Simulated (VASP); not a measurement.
# Cd15S16 (a cell with a defect) in VASP: single point with PBE

Aim: the single point of Cd15S16 (a cell with a defect) with PBE.

Everything below comes from runs of VASP 6.6.1. Logs are shortened: lines on timing, memory, paths and dates and some standing lists are left out, and cuts for length are marked.

## Step 1: The cell of the first run

The cell holds a defect, 31 atoms: a = 8.328 Å, b = 8.328 Å, c = 13.535 Å, α = 90.00°, β = 90.00°, γ = 120.00°.

## Step 2: Single point, PBE, collinear spin

File INCAR:

```
PREC = Accurate
ENCUT = 400
EDIFF = 1E-6
ISMEAR = -1
SIGMA = 0.01
LREAL = Auto
LASPH = True
NELM = 200
ALGO = Normal
ISIF = 2
LWAVE = False
LCHARG = False
ISPIN = 2
MAGMOM = 0 0 0 0.01 0 0 0 0 0 0 0 0 0 0 0.01 0.24 0 0 0.01 0.09 0 0 0 0.4 0.01 0 0.01 0.02 0 0 0
LORBIT = 11
NUPDOWN = 1.0
GGA = PE
NBANDS = 163
NELECT = 277.0
GGA_COMPAT = False
```

File KPOINTS:

```
regular mesh
0
Gamma
  1 1 1
```

File POSCAR:

```
Cd15S16
1.0
    8.3277842500     -0.0000000600      0.0000000000
   -4.1638920700      7.2120727400      0.0000000000
    0.0000000000      0.0000000000     13.5350132800
Cd S
15 16
Direct
    0.3308497813      0.1648788168      0.2606205792
    0.1649275947      0.3298503905      0.0003205760
    0.3553146609      0.1773278040      0.7446725608
    0.1620941207      0.3243381056      0.5015178677
    0.3326209891      0.6658250954      0.2526869335
    0.1651086488      0.8341811331      0.0002152196
    0.3325869575      0.6658422888      0.7497140040
    0.1624617053      0.8367961926      0.5015562127
    0.8336898328      0.1649728300      0.2603342108
    0.6664231023      0.3327926834      0.0056063484
    0.8221588565      0.1771005501      0.7448516519
    0.8337513213      0.6678852562      0.2601075394
    0.6686258460      0.8339034085      0.0002581453
    0.8222278913      0.6444452541      0.7448400523
    0.6722710697      0.8357078828      0.5017812587
    0.3369351537      0.1679919302      0.4431236879
    0.1653842275      0.3308645234      0.1860327691
    0.3360393809      0.1675817846      0.9328624759
    0.1658728463      0.3317870044      0.6886315371
    0.3320137712      0.6654221599      0.4376569034
    0.1654824379      0.8335283388      0.1859212066
    0.3326697057      0.6657779522      0.9367671636
    0.1659722592      0.8333071818      0.6886699560
    0.8309904344      0.1668057288      0.4429133445
    0.6662781626      0.3326716364      0.1905461743
    0.8314701400      0.1673549468      0.9329718220
    0.6668440929      0.3330784542      0.6585449024
    0.8314319153      0.6639361835      0.4427007108
    0.6675665202      0.8333820604      0.1859649450
    0.8315539539      0.6633380198      0.9329702704
    0.6667009953      0.8329762132      0.6887807058
```

Potentials or basis: VASP PAW PBE potentials, release 64 (Cd, S).

Started as:

```sh
cat potpaw_PBE.64/Cd/POTCAR potpaw_PBE.64/S/POTCAR > POTCAR
mpirun -np 1 vasp_gam > vasp.out
```

OUTCAR:

```text
PREC = Accurate
   ENCUT = 400
   EDIFF = 1E-6
   ISMEAR = -1
   LREAL = Auto
   LASPH = True
   NELM = 200
   ISIF = 2
   ISPIN = 2
   LORBIT = 11
   NUPDOWN = 1.0
   GGA = PE
   NELECT = 277.0

 ion  position               nearest neighbor table
   1  0.331  0.165  0.261-  16 2.47  21 2.59  17 2.59  25 2.60
   2  0.165  0.330  0.000-  17 2.51  22 2.57  26 2.57  18 2.57
   3  0.355  0.177  0.745-  27 2.53  18 2.55  19 2.60  23 2.60
   4  0.162  0.324  0.502-  16 2.52  24 2.52  19 2.53  20 2.61
   5  0.333  0.666  0.253-  20 2.50  21 2.58  17 2.58  29 2.58
   6  0.165  0.834  0.000-  21 2.51  22 2.57  18 2.57  30 2.57
   7  0.333  0.666  0.750-  22 2.53  31 2.55  23 2.55  19 2.55
   8  0.162  0.837  0.502-  16 2.52  28 2.52  23 2.53  20 2.61
   9  0.834  0.165  0.260-  24 2.47  29 2.59  25 2.59  17 2.59
  10  0.666  0.333  0.006-  25 2.50  18 2.58  26 2.58  30 2.58
  11  0.822  0.177  0.745-  27 2.53  26 2.55  19 2.60  31 2.60
  12  0.834  0.668  0.260-  28 2.47  29 2.59  25 2.59  21 2.59
  13  0.669  0.834  0.000-  29 2.51  22 2.57  26 2.57  30 2.57
  14  0.822  0.644  0.745-  27 2.53  30 2.55  23 2.60  31 2.60
  15  0.672  0.836  0.502-  28 2.52  24 2.52  31 2.53  20 2.60
  16  0.337  0.168  0.443-   1 2.47   4 2.52   8 2.52
  17  0.165  0.331  0.186-   2 2.51   5 2.58   1 2.59   9 2.59
  18  0.336  0.168  0.933-   3 2.55   6 2.57   2 2.57  10 2.58
  19  0.166  0.332  0.689-   4 2.53   7 2.55  11 2.60   3 2.60
  20  0.332  0.665  0.438-   5 2.50  15 2.60   8 2.61   4 2.61
  21  0.165  0.834  0.186-   6 2.51   5 2.58  12 2.59   1 2.59
  22  0.333  0.666  0.937-   7 2.53   6 2.57  13 2.57   2 2.57
  23  0.166  0.833  0.689-   8 2.53   7 2.55  14 2.60   3 2.60
  24  0.831  0.167  0.443-   9 2.47   4 2.52  15 2.52
  25  0.666  0.333  0.191-  10 2.50  12 2.59   9 2.59   1 2.60
  26  0.831  0.167  0.933-  11 2.55  13 2.57   2 2.57  10 2.58
  27  0.667  0.333  0.659-  11 2.53   3 2.53  14 2.53
  28  0.831  0.664  0.443-  12 2.47   8 2.52  15 2.52
  29  0.668  0.833  0.186-  13 2.51   5 2.58  12 2.59   9 2.59
  30  0.832  0.663  0.933-  14 2.55  13 2.57   6 2.57  10 2.58
  31  0.667  0.833  0.689-  15 2.53   7 2.55  14 2.60  11 2.60

  LATTYP: Found a hexagonal cell.
 ALAT       =     8.3277842500
 C/A-ratio  =     1.6252838539

  Lattice vectors:

 A1 = (   8.3277842500,  -0.0000000600,   0.0000000000)
 A2 = (  -4.1638920700,   7.2120727400,   0.0000000000)
 A3 = (   0.0000000000,   0.0000000000,  13.5350132800)

Analysis of symmetry for initial positions (statically):
=====================================================================
 Subroutine PRICEL returns:
 Original cell was already a primitive cell.

 Routine SETGRP: Setting up the symmetry group for a
 hexagonal supercell.

 Subroutine GETGRP returns: Found  1 space group operations
 (whereof  1 operations were pure point group operations)
 out of a pool of 24 trial point group operations.

The static configuration has the point symmetry C_1 .

Analysis of symmetry for dynamics (positions and initial velocities):
=====================================================================
 Subroutine PRICEL returns:
 Original cell was already a primitive cell.

 Routine SETGRP: Setting up the symmetry group for a
 hexagonal supercell.

 Subroutine GETGRP returns: Found  1 space group operations
 (whereof  1 operations were pure point group operations)
 out of a pool of 24 trial point group operations.

The dynamic configuration has the point symmetry C_1 .

Analysis of structural, dynamic, and magnetic symmetry:
=====================================================================
 Subroutine PRICEL returns:
 Original cell was already a primitive cell.

 Routine SETGRP: Setting up the symmetry group for a
 hexagonal supercell.

 Subroutine GETGRP returns: Found  1 space group operations
 (whereof  1 operations were pure point group operations)
 out of a pool of 24 trial point group operations.

The overall configuration has the point symmetry C_1 .

 Subroutine INISYM returns: Found  1 space group operations
 (whereof  1 operations are pure point group operations),
 and found     1 'primitive' translations

----------------------------------------------------------------------------------------

                                     Primitive cell

  volume of cell :     812.9208

  direct lattice vectors                    reciprocal lattice vectors
     8.327784250 -0.000000060  0.000000000     0.120079961  0.069328196  0.000000000
    -4.163892070  7.212072740  0.000000000     0.000000001  0.138656395  0.000000000
[... 112 lines left out ...]
   ICHARG =      2    charge: 1-file 2-atom 10-const
   ISPIN  =      2    spin polarized calculation?
   LNONCOLLINEAR =      F non collinear calculations
   LSORBIT =      F    spin-orbit coupling
   LASPH  =      T    aspherical Exc in radial PAW
   ENCUT  =  400.0 eV  29.40 Ry    5.42 a.u.  13.58 13.58 22.07*2*pi/ulx,y,z
   NELM   =    200;   NELMIN=  2; NELMDL= -5     # of ELM steps
   EDIFF  = 0.1E-05   stopping-criterion for ELM
   LREAL  =      T    real-space projection
   EDIFFG = 0.1E-04   stopping-criterion for IOM
   NSW    =      0    number of steps for IOM
   IBRION =     -1    ionic relax: 0-MD 1-quasi-New 2-CG
   NFREE  =      0    steps in history (QN), initial steepest desc. (CG)
   ISIF   =      2    stress and relaxation
   ISYM   =      2    0-nonsym 1-usesym 2-fastsym
   POTIM  = 0.5000    time-step for ionic-motion
   TEBEG  =    0.0;   TEEND  =   0.0 temperature during run
   PSTRESS=    0.0 pullay stress
   NELECT =     277.0000    total number of electrons
   NUPDOWN=       1.0000    fix difference up-down
   EMIN   =  10.00;   EMAX   =-10.00  energy-range for DOS
   EFERMI =   0.00;   METHOD = LEGACY
   ISMEAR =    -1;   SIGMA  =   0.01  broadening in eV -4-tet -1-fermi 0-gaus
   EFERMI_NEDOS =   21; number of points for ismear=-14 and -15
   IALGO  =     38    algorithm
   IMIX   =      4    mixing-type and parameters
     AMIX     =   0.40;   BMIX     =  1.00
     AMIX_MAG =   1.60;   BMIX_MAG =  1.00
  volume/ion in A,a.u.               =      26.22       176.96
  Fermi-wavevector in a.u.,A,eV,Ry     =   1.143454  2.160815 17.789439  1.307487
  Thomas-Fermi vector in A             =   2.280149
   LORBIT       =     11    0 simple, 1 ext, 2 COOP (PROOUT), +10 PAW based schemes
   GGA     = PE    functional components
   LHFCALC =     F    Hartree Fock is set to
   AEXX    =    0.0000 exact exchange contribution
   IVDW    =     0    specifies the selected vdW correction
   LEPSILON=     F    determine dielectric tensor
   LRPA    =     F    only Hartree local field effects (RPA)
 spin polarized calculation
  energy-cutoff  :      400.00
  volume of cell :      812.92
 maximum number of plane-waves:      7370
 NGX is ok and might be reduce to    54
   NGX = 27   NGY = 27   NGZ = 45

 number of electron     277.0000082 magnetization       0.9996493

 Free energy of the ion-electron system (eV)
  ---------------------------------------------------
  ext. energy  EPLUGINS =         0.00000000
  ---------------------------------------------------
  free energy    TOTEN  =       -86.21315718 eV

  energy without entropy =      -86.19937795  energy(sigma->0) =      -86.20626757

 E-fermi :   1.2857     XC(G=0):  -8.8427

 val. band max:        1.2839097076   @ k =   0.0000   0.0000   0.0000
 cond. band min:       1.2875770551   @ k =   0.0000   0.0000   0.0000
 fundamental gap:      0.0036673475
 Fermi energy:         1.3784062363

 spin component 1

 k-point     1 :       0.0000    0.0000    0.0000
  band No.  band energies     occupation
      1     -11.1425      1.00000
      2     -10.9313      1.00000
      3     -10.8561      1.00000
      4     -10.7768      1.00000
      5     -10.7758      1.00000
      6     -10.7747      1.00000
[... 142 lines left out ...]
    149       4.4478      0.00000
    150       4.6986      0.00000
 Fermi energy:         1.2857433813

 spin component 2

 k-point     1 :       0.0000    0.0000    0.0000
  band No.  band energies     occupation
      1     -11.1257      1.00000
      2     -10.9146      1.00000
      3     -10.8120      1.00000
      4     -10.7672      1.00000
      5     -10.7633      1.00000
      6     -10.7624      1.00000
[... 142 lines left out ...]
    149       4.4595      0.00000
    150       4.7213      0.00000
 [bands above 150 left out]

------------------------ aborting loop because EDIFF is reached ----------------------------------------

  FORCE on cell =-STRESS in cart. coord.  units (eV):
  Direction    XX          YY          ZZ          XY          YZ          ZX
  --------------------------------------------------------------------------------------
  -------------------------------------------------------------------------------------
  Total       19.4161951     19.2633263      9.1383718      0.0874248      0.0013478      0.0140310
  in kB       38.2671801     37.9658926     18.0107235      0.1723046      0.0026564      0.0276535
  external PRESSURE =      31.4145987 kB  Pullay stress =       0.0000000 kB

 VOLUME and BASIS-vectors are now :
 -----------------------------------------------------------------------------
  energy-cutoff  :      400.00
  volume of cell :      812.92
      direct lattice vectors                 reciprocal lattice vectors
     8.327784250 -0.000000060  0.000000000     0.120079961  0.069328196  0.000000000
    -4.163892070  7.212072740  0.000000000     0.000000001  0.138656395  0.000000000
     0.000000000  0.000000000 13.535013280     0.000000000  0.000000000  0.073882454

 POSITION                                       TOTAL-FORCE (eV/Angst)
 -----------------------------------------------------------------------------------
      2.06871      1.18912      3.52750        -0.003419     -0.000345     -0.004757
      0.00002      2.37890      0.00434         0.000454     -0.003213     -0.004805
      2.22061      1.27890     10.07915         0.006038      0.002628      0.002641
     -0.00062      2.33915      6.78805         0.001847      0.004672     -0.007166
     -0.00243      4.80198      3.42012         0.000448     -0.001015     -0.016528
     -2.09845      6.01618      0.00291        -0.004505      0.000677     -0.005264
[... 23 lines left out ...]
      4.16293      4.78404     12.62776        -0.000155      0.002256     -0.001673
      2.08372      6.00749      9.32266         0.005419      0.002980      0.007676
 -----------------------------------------------------------------------------------
    total drift:                               -0.000702      0.006705      0.003019

  FREE ENERGIE OF THE ION-ELECTRON SYSTEM (eV)
  ---------------------------------------------------
  free  energy   TOTEN  =       -86.2131571839 eV

  energy  without entropy=      -86.1993779472  energy(sigma->0) =      -86.20626757

 total charge

# of ion       s       p       d       tot
------------------------------------------
    1        0.412   0.309   9.562  10.283
    2        0.404   0.312   9.566  10.282
    3        0.409   0.304   9.563  10.276
    4        0.411   0.325   9.559  10.294
    5        0.405   0.312   9.565  10.282
    6        0.404   0.312   9.566  10.282
[... 23 lines left out ...]
   30        1.305   2.441   0.000   3.746
   31        1.304   2.442   0.000   3.746
--------------------------------------------------
tot         27.101  43.501 143.443 214.045

 magnetization (x)

# of ion       s       p       d       tot
------------------------------------------
    1       -0.001  -0.001   0.004   0.002
    2       -0.000  -0.000   0.001   0.000
    3       -0.001   0.001   0.004   0.003
    4       -0.003   0.000   0.012   0.009
    5       -0.000  -0.001   0.002   0.001
    6       -0.000  -0.000   0.001   0.000
[... 23 lines left out ...]
   30        0.000   0.006   0.000   0.006
   31        0.000   0.017   0.000   0.018
--------------------------------------------------
tot         -0.001   0.598   0.069   0.666
```

It took 15 min on 1 thread of Oxide Virtual Turin-like, shared host; peak memory 0.72 GiB.

Results:

```yaml
Free_energy: -86.2132 eV
Largest_force: 0.052 eV/Å
Net_moment: 1.00 μB per cell
Site_moments: Cd +0.00, +0.01 (each value once); S +0.13, +0.01, +0.02, +0.04, +0.00, +0.14 (each value once) μB
Valence_electrons_inside_the_program's_atomic_spheres: Cd 10.28, 10.29 (each value once); S 3.71, 3.75, 3.74, 3.70 (each value once)
```

Forces on the atoms (eV/Å):
```
Cd  -0.003  0.000 -0.005
Cd   0.000 -0.003 -0.005
Cd   0.006  0.003  0.003
Cd   0.002  0.005 -0.007
Cd   0.000 -0.001 -0.017
Cd  -0.005  0.001 -0.005
Cd   0.000  0.000  0.005
Cd   0.005 -0.001 -0.005
Cd   0.004 -0.001 -0.007
Cd  -0.001  0.001  0.002
Cd  -0.006  0.003  0.002
Cd   0.001  0.003 -0.005
Cd   0.004  0.001 -0.006
Cd   0.000 -0.007  0.004
Cd  -0.005 -0.002 -0.004
S    0.040  0.021  0.016
S    0.000 -0.001  0.007
S   -0.003 -0.001 -0.004
S    0.000 -0.005  0.007
S   -0.001  0.000  0.015
S   -0.001  0.002  0.009
S    0.000  0.000 -0.002
S   -0.004  0.002  0.006
S   -0.039  0.020  0.015
S   -0.001  0.001  0.004
S    0.003 -0.001 -0.002
S   -0.001  0.002 -0.052
S    0.000 -0.045  0.017
S    0.000  0.001  0.008
S    0.000  0.002 -0.002
S    0.005  0.003  0.008
```

Caveat: the k points lie up to 0.87 Å⁻¹ apart, too coarse for converged energies, forces and pressures; the cell carries a net charge on a neutralising background, which shifts energy and pressure; the cell is charged against a uniform background, so pressure and absolute levels hang on convention; the total moment is fixed, so each spin has its own Fermi level and the state may be an excited one.
